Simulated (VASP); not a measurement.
# Sc2Al (P6_3/mmc) in VASP: a series of runs

Runs on Sc2Al. Level: r2SCAN. Tasks: single point.

Everything below comes from runs of VASP 6.6.1. Logs are shortened: lines on timing, memory, paths and dates and some standing lists are left out, and cuts for length are marked.

### Step 1. The cell of the first run

It takes space group P6_3/mmc (No. 194, hexagonal). The conventional cell has a = 4.888 Å, b = 4.888 Å, c = 6.163 Å, α = 90.00°, β = 90.00°, γ = 120.00°. Within 4.1 Å of Sc (site symmetry -3m) lie 8 Sc at 3.08 to 3.22 Å and 6 Al at 3.22 Å. Within 3.7 Å of Sc (site symmetry -6m2) lie 5 Al at 2.82 to 3.08 Å and 6 Sc at 3.22 Å. Al (site symmetry -6m2) has 11 Sc at 2.82 to 3.22 Å within 3.7 Å.

### Step 2. Single point, r2SCAN

Input file POSCAR:

```
Sc2Al
1.0
    4.8880285217      0.0000000000      0.0000000000
   -2.4440142608      4.2331568743      0.0000000000
    0.0000000000      0.0000000000      6.1633237627
Sc Al
4 2
Direct
    0.0000000000      0.0000000000      0.0000000000
    0.0000000000      0.0000000000      0.5000000000
    0.3333333333      0.6666666667      0.7500000000
    0.6666666667      0.3333333333      0.2500000000
    0.3333333333      0.6666666667      0.2500000000
    0.6666666667      0.3333333333      0.7500000000
```

Input file INCAR.step1:

```
  PREC = Accurate
  ENCUT = 520
  ISMEAR = 0
  SIGMA = 0.1
  LREAL = F
  LASPH = T
  NELM = 80
  NBANDS = 34
  GGA = PE
  ALGO = Normal
  EDIFF = 1E-4
  LWAVE = T
  LCHARG = F
```

Input file INCAR.step2:

```
  PREC = Accurate
  ENCUT = 520
  EDIFF = 1E-7
  ISMEAR = 0
  SIGMA = 0.1
  LREAL = F
  LASPH = T
  NELM = 80
  ALGO = Normal
  ISIF = 2
  LWAVE = F
  LCHARG = F
  METAGGA = R2SCAN
  LMIXTAU = T
  NBANDS = 34
  ISTART = 1
```

Input file KPOINTS:

```
regular mesh
0
Gamma
  12 12 6
```

Potentials or basis: VASP PAW PBE potentials, release 64 (Sc_sv, Al).

Launch:

```bash
> cat potpaw_PBE.64/Sc_sv/POTCAR potpaw_PBE.64/Al/POTCAR > POTCAR
> cp INCAR.step1 INCAR
> mpirun -np 1 vasp_std > vasp.out
> cp INCAR.step2 INCAR
> mpirun -np 1 vasp_std > vasp.out
```

OUTCAR:

```text
PREC = Accurate
   ENCUT = 520
   EDIFF = 1E-7
   ISMEAR = 0
   LREAL = F
   LASPH = T
   NELM = 80
   ISIF = 2
   METAGGA = R2SCAN
   ISTART = 1

 ion  position               nearest neighbor table
   1  0.000  0.000  0.000-   2 3.08   2 3.08   4 3.22   5 3.22   6 3.22   3 3.22   4 3.22   6 3.22
                             3 3.22   5 3.22   4 3.22   6 3.22   3 3.22   5 3.22
   2  0.000  0.000  0.500-   1 3.08   1 3.08   4 3.22   5 3.22   6 3.22   3 3.22   4 3.22   6 3.22
                             3 3.22   5 3.22   4 3.22   6 3.22   3 3.22   5 3.22
   3  0.333  0.667  0.750-   6 2.82   6 2.82   6 2.82   5 3.08   5 3.08   1 3.22   2 3.22   2 3.22
                             1 3.22   2 3.22   1 3.22
   4  0.667  0.333  0.250-   5 2.82   5 2.82   5 2.82   6 3.08   6 3.08   1 3.22   2 3.22   1 3.22
                             2 3.22   1 3.22   2 3.22
   5  0.333  0.667  0.250-   4 2.82   4 2.82   4 2.82   3 3.08   3 3.08   1 3.22   2 3.22   2 3.22
                             1 3.22   2 3.22   1 3.22
   6  0.667  0.333  0.750-   3 2.82   3 2.82   3 2.82   4 3.08   4 3.08   1 3.22   2 3.22   1 3.22
                             2 3.22   1 3.22   2 3.22

  LATTYP: Found a hexagonal cell.
 ALAT       =     4.8880285217
 C/A-ratio  =     1.2609017593

  Lattice vectors:

 A1 = (   4.8880285217,   0.0000000000,   0.0000000000)
 A2 = (  -2.4440142608,   4.2331568743,   0.0000000000)
 A3 = (   0.0000000000,   0.0000000000,   6.1633237627)

Analysis of symmetry for initial positions (statically):
=====================================================================
 Subroutine PRICEL returns:
 Original cell was already a primitive cell.

 Routine SETGRP: Setting up the symmetry group for a
 hexagonal supercell.

 Subroutine GETGRP returns: Found 24 space group operations
 (whereof 12 operations were pure point group operations)
 out of a pool of 24 trial point group operations.

The static configuration has the point symmetry D_3d.
 The point group associated with its full space group is D_6h.

Analysis of symmetry for dynamics (positions and initial velocities):
=====================================================================
 Subroutine PRICEL returns:
 Original cell was already a primitive cell.

 Routine SETGRP: Setting up the symmetry group for a
 hexagonal supercell.

 Subroutine GETGRP returns: Found 24 space group operations
 (whereof 12 operations were pure point group operations)
 out of a pool of 24 trial point group operations.

The dynamic configuration has the point symmetry D_3d.
 The point group associated with its full space group is D_6h.

 Subroutine INISYM returns: Found 24 space group operations
 (whereof 12 operations are pure point group operations),
 and found     1 'primitive' translations

----------------------------------------------------------------------------------------

                                     Primitive cell

  volume of cell :     127.5302

  direct lattice vectors                    reciprocal lattice vectors
     4.888028522  0.000000000  0.000000000     0.204581458  0.118115160  0.000000000
    -2.444014261  4.233156874  0.000000000     0.000000000  0.236230319  0.000000000
     0.000000000  0.000000000  6.163323763     0.000000000  0.000000000  0.162250117

  length of vectors
     4.888028522  4.888028522  6.163323763     0.236230319  0.236230319  0.162250117

  position of ions in fractional coordinates (direct lattice)
     0.000000000  0.000000000  0.000000000
     0.000000000  0.000000000  0.500000000
     0.333333333  0.666666667  0.750000000
     0.666666667  0.333333333  0.250000000
     0.333333333  0.666666667  0.250000000
     0.666666667  0.333333333  0.750000000

  ion indices of the primitive-cell ions
   primitive index   ion index
                 1           1
                 2           2
                 3           3
                 4           4
                 5           5
                 6           6

----------------------------------------------------------------------------------------

 KPOINTS: regular mesh

Automatic generation of k-mesh.
 Grid dimensions read from file:
 generate k-points for:   12   12    6

 Generating k-lattice:

  Cartesian coordinates                     Fractional coordinates (reciprocal lattice)
     0.017048455  0.009842930  0.000000000     0.083333333  0.000000000  0.000000000
     0.000000000  0.019685860  0.000000000     0.000000000  0.083333333  0.000000000
     0.000000000  0.000000000  0.027041686     0.000000000  0.000000000  0.166666667

  Length of vectors
     0.019685860  0.019685860  0.027041686

  Shift w.r.t. Gamma in fractional coordinates (k-lattice)
     0.000000000  0.000000000  0.000000000

 Subroutine IBZKPT returns following result:
 ===========================================

 Found     76 irreducible k-points:

 Following reciprocal coordinates:
            Coordinates               Weight
  0.000000  0.000000  0.000000      1.000000
  0.083333 -0.000000  0.000000      6.000000
  0.166667  0.000000  0.000000      6.000000
  0.250000 -0.000000  0.000000      6.000000
  0.333333  0.000000  0.000000      6.000000
  0.416667 -0.000000  0.000000      6.000000
[... 16 lines left out ...]
  0.250000 -0.000000  0.166667     12.000000
  0.333333  0.000000  0.166667     12.000000
 [... further k-points ...]
   k-points           NKPTS =     76   k-points in BZ     NKDIM =     76   number of bands    NBANDS=     34
   number of dos      NEDOS =    301   number of ions     NIONS =      6
   total plane-waves  NPLWV =  62208
   dimension x,y,z NGX =    36 NGY =   36 NGZ =   48
   dimension x,y,z NGXF=    72 NGYF=   72 NGZF=   96
   ions per type =               4   2
   NGX,Y,Z   is equivalent  to a cutoff of  12.24, 12.24, 12.95 a.u.
   NGXF,Y,Z  is equivalent  to a cutoff of  24.49, 24.49, 25.89 a.u.
 SYSTEM =  unknown system
   PREC   = accura    normal or accurate (medium, high low for compatibility)
   ISTART =      1    job   : 0-new  1-cont  2-samecut
   ICHARG =      0    charge: 1-file 2-atom 10-const
   ISPIN  =      1    spin polarized calculation?
   LNONCOLLINEAR =      F non collinear calculations
   LSORBIT =      F    spin-orbit coupling
   LASPH  =      T    aspherical Exc in radial PAW
   ENCUT  =  520.0 eV  38.22 Ry    6.18 a.u.   9.09  9.09 11.46*2*pi/ulx,y,z
   NELM   =     80;   NELMIN=  2; NELMDL=  0     # of ELM steps
   EDIFF  = 0.1E-06   stopping-criterion for ELM
   LREAL  =      F    real-space projection
   EDIFFG = 0.1E-05   stopping-criterion for IOM
   NSW    =      0    number of steps for IOM
   IBRION =     -1    ionic relax: 0-MD 1-quasi-New 2-CG
   NFREE  =      0    steps in history (QN), initial steepest desc. (CG)
   ISIF   =      2    stress and relaxation
   ISYM   =      2    0-nonsym 1-usesym 2-fastsym
   POTIM  = 0.5000    time-step for ionic-motion
   TEBEG  =    0.0;   TEEND  =   0.0 temperature during run
   PSTRESS=    0.0 pullay stress
   NELECT =      50.0000    total number of electrons
   NUPDOWN=      -1.0000    fix difference up-down
   EMIN   =  10.00;   EMAX   =-10.00  energy-range for DOS
   EFERMI =   0.00;   METHOD = LEGACY
   ISMEAR =     0;   SIGMA  =   0.10  broadening in eV -4-tet -1-fermi 0-gaus
   EFERMI_NEDOS =   21; number of points for ismear=-14 and -15
   IALGO  =     38    algorithm
   IMIX   =      4    mixing-type and parameters
     AMIX     =   0.40;   BMIX     =  1.00
     AMIX_MAG =   1.60;   BMIX_MAG =  1.00
  volume/ion in A,a.u.               =      21.26       143.44
  Fermi-wavevector in a.u.,A,eV,Ry     =   1.198194  2.264258 19.533461  1.435669
  Thomas-Fermi vector in A             =   2.334089
   LORBIT       =      0    0 simple, 1 ext, 2 COOP (PROOUT), +10 PAW based schemes
   METAGGA = R2SCAN    functional components
   LHFCALC =     F    Hartree Fock is set to
   AEXX    =    0.0000 exact exchange contribution
   IVDW    =     0    specifies the selected vdW correction
   LEPSILON=     F    determine dielectric tensor
   LRPA    =     F    only Hartree local field effects (RPA)
 non-spin polarized calculation
 Gauss-broadening in eV      SIGMA  =   0.10
  energy-cutoff  :      520.00
  volume of cell :      127.53
 maximum number of plane-waves:      3455
   NGX = 19   NGY = 19   NGZ = 23

 number of electron      50.0000001 magnetization

 Free energy of the ion-electron system (eV)
  ---------------------------------------------------
  ext. energy  EPLUGINS =         0.00000000
  ---------------------------------------------------
  free energy    TOTEN  =       -61.26560547 eV

  energy without entropy =      -61.23049783  energy(sigma->0) =      -61.24805165

 E-fermi :   4.9493     XC(G=0): -10.7891

 val. band max:        4.9486269441   @ k =   0.3333   0.3333   0.1667
 cond. band min:       4.9585210531   @ k =   0.0833  -0.0000   0.3333
 fundamental gap:      0.0098941090
 Fermi energy:         4.9493480631

 k-point     1 :       0.0000    0.0000    0.0000
  band No.  band energies     occupation
      1     -46.7403      2.00000
      2     -46.6778      2.00000
      3     -46.6771      2.00000
      4     -46.6576      2.00000
      5     -24.5305      2.00000
      6     -24.5048      2.00000
[... 26 lines left out ...]
     33       7.9000      0.00000
     34       7.9012      0.00000

 k-point     2 :       0.0833   -0.0000    0.0000
  band No.  band energies     occupation
      1     -46.7393      2.00000
      2     -46.6778      2.00000
      3     -46.6771      2.00000
      4     -46.6585      2.00000
      5     -24.5371      2.00000
      6     -24.5076      2.00000
[... 26 lines left out ...]
     33       7.8085      0.00000
     34       7.9074      0.00000

 k-point     3 :       0.1667    0.0000    0.0000
  band No.  band energies     occupation
      1     -46.7365      2.00000
      2     -46.6779      2.00000
      3     -46.6771      2.00000
      4     -46.6613      2.00000
      5     -24.5534      2.00000
      6     -24.5150      2.00000
[... 26 lines left out ...]
     33       7.6275      0.00000
     34       7.6782      0.00000

 k-point     4 :       0.2500   -0.0000    0.0000
  band No.  band energies     occupation
      1     -46.7322      2.00000
      2     -46.6780      2.00000
      3     -46.6770      2.00000
      4     -46.6654      2.00000
      5     -24.5721      2.00000
      6     -24.5242      2.00000
[... 26 lines left out ...]
     33       7.4421      0.00000
     34       7.5718      0.00000

 k-point     5 :       0.3333    0.0000    0.0000
  band No.  band energies     occupation
      1     -46.7272      2.00000
      2     -46.6783      2.00000
      3     -46.6770      2.00000
      4     -46.6700      2.00000
      5     -24.5880      2.00000
      6     -24.5328      2.00000
[... 621 lines left out ...]
 k-point    22 :       0.1667    0.0000    0.1667
  band No.  band energies     occupation
      1     -46.7334      2.00000
      2     -46.6874      2.00000
      3     -46.6704      2.00000
      4     -46.6614      2.00000
      5     -24.5332      2.00000
      6     -24.5093      2.00000
[... 26 lines left out ...]
     33       7.6112      0.00000
     34       7.6419      0.00000

 k-point    23 :       0.2500   -0.0000    0.1667
  band No.  band energies     occupation
      1     -46.7292      2.00000
      2     -46.6861      2.00000
      3     -46.6718      2.00000
      4     -46.6654      2.00000
      5     -24.5524      2.00000
      6     -24.5181      2.00000
[... 26 lines left out ...]
     33       7.2476      0.00000
     34       7.5605      0.00000

 k-point    24 :       0.3333    0.0000    0.1667
  band No.  band energies     occupation
      1     -46.7244      2.00000
      2     -46.6846      2.00000
      3     -46.6735      2.00000
      4     -46.6700      2.00000
      5     -24.5681      2.00000
      6     -24.5263      2.00000
[... 26 lines left out ...]
     33       7.0757      0.00000
     34       7.4959      0.00000

 [... further k-points ...]
[... 5 lines left out ...]
  --------------------------------------------------------------------------------------
  -------------------------------------------------------------------------------------
  Total        0.1616527      0.1616527      0.1377394      0.0000000      0.0000000      0.0000000
  in kB        2.0308620      2.0308620      1.7304368      0.0000000      0.0000000      0.0000000
  external PRESSURE =       1.9307203 kB  Pullay stress =       0.0000000 kB

 VOLUME and BASIS-vectors are now :
 -----------------------------------------------------------------------------
  energy-cutoff  :      520.00
  volume of cell :      127.53
      direct lattice vectors                 reciprocal lattice vectors
     4.888028522  0.000000000  0.000000000     0.204581458  0.118115160  0.000000000
    -2.444014261  4.233156874  0.000000000     0.000000000  0.236230319  0.000000000
     0.000000000  0.000000000  6.163323763     0.000000000  0.000000000  0.162250117

 POSITION                                       TOTAL-FORCE (eV/Angst)
 -----------------------------------------------------------------------------------
      0.00000      0.00000      0.00000         0.000000      0.000000      0.000000
      0.00000      0.00000      3.08166         0.000000      0.000000      0.000000
     -0.00000      2.82210      4.62249         0.000000      0.000000     -0.000000
      2.44401      1.41105      1.54083        -0.000000      0.000000      0.000000
     -0.00000      2.82210      1.54083        -0.000000      0.000000      0.000000
      2.44401      1.41105      4.62249         0.000000     -0.000000      0.000000
 -----------------------------------------------------------------------------------
    total drift:                               -0.000000      0.000000     -0.000000

  FREE ENERGIE OF THE ION-ELECTRON SYSTEM (eV)
  ---------------------------------------------------
  free  energy   TOTEN  =       -61.2656054696 eV

  energy  without entropy=      -61.2304978264  energy(sigma->0) =      -61.24805165
```

It took 30 min on 1 thread of Intel Xeon 8259CL, shared host; peak memory 0.39 GiB.

What came out:

```yaml
Free_energy: -61.2656 eV
Pressure: 0.2 GPa
Band_gap_on_the_k_mesh: zero (bands 25 and 26 overlap by 0.74 eV)
```

Caveat: the PAW data sets were made with another functional, which shifts forces and pressure a little.

### Step 3. Single point, r2SCAN

POSCAR is that of step 2.

Input file INCAR.step1:

```
SYSTEM = Sc2Al
PREC = Accurate
ENCUT = 520
ISMEAR = 0
SIGMA = 0.1
LREAL = .False.
LASPH = .True.
NELM = 100
NBANDS = 34
GGA = PE
ALGO = Normal
EDIFF = 1E-4
LWAVE = .True.
LCHARG = .False.
```

Input file INCAR.step2:

```
SYSTEM = Sc2Al
PREC = Accurate
ENCUT = 520
EDIFF = 1E-6
ISMEAR = 0
SIGMA = 0.1
LREAL = .False.
LASPH = .True.
NELM = 100
ALGO = Normal
ISIF = 2
LWAVE = .False.
LCHARG = .False.
METAGGA = R2SCAN
LMIXTAU = .True.
NBANDS = 34
ISTART = 1
```

Input file KPOINTS:

```
regular mesh
0
Gamma
  12 12 6
  0 0 0
```

Potentials or basis: VASP PAW PBE potentials, release 64 (Sc_sv, Al).

Launch:

```bash
> cat potpaw_PBE.64/Sc_sv/POTCAR potpaw_PBE.64/Al/POTCAR > POTCAR
> cp INCAR.step1 INCAR
> mpirun -np 1 vasp_std > vasp.out
> cp INCAR.step2 INCAR
> mpirun -np 1 vasp_std > vasp.out
```

Wall time 26 min (1 thread of Intel Xeon 8259CL, shared host); peak memory 0.39 GiB.

It converged, with:

* Free energy: -61.2656 eV
* Pressure: 0.2 GPa
* Band gap on the k mesh: zero (bands 25 and 26 overlap by 0.74 eV)

Levels at points of the mesh, in eV from the Fermi level:
```csv
k point,band 21,band 22,band 23,band 24,band 25,band 26,band 27,band 28,band 29,band 30
"(0.00, 0.00, 0.00)",-1.99,-0.78,-0.78,-0.68,-0.37,-0.37,-0.06,-0.06,1.96,2.16
"(0.50, 0.00, 0.00)",-1.52,-1.28,-1.18,-1.11,-0.79,0.22,0.45,0.98,1.16,1.36
"(0.00, 0.00, 0.50)",-1.64,-1.64,-1.20,-1.20,0.12,0.12,0.12,0.12,1.61,1.61
"(0.50, 0.00, 0.50)",-1.27,-1.27,-1.08,-1.08,0.20,0.20,0.58,0.58,1.25,1.25
```

Caveat: the PAW data sets were made with another functional, which shifts forces and pressure a little.

[end of part 1 of 2]
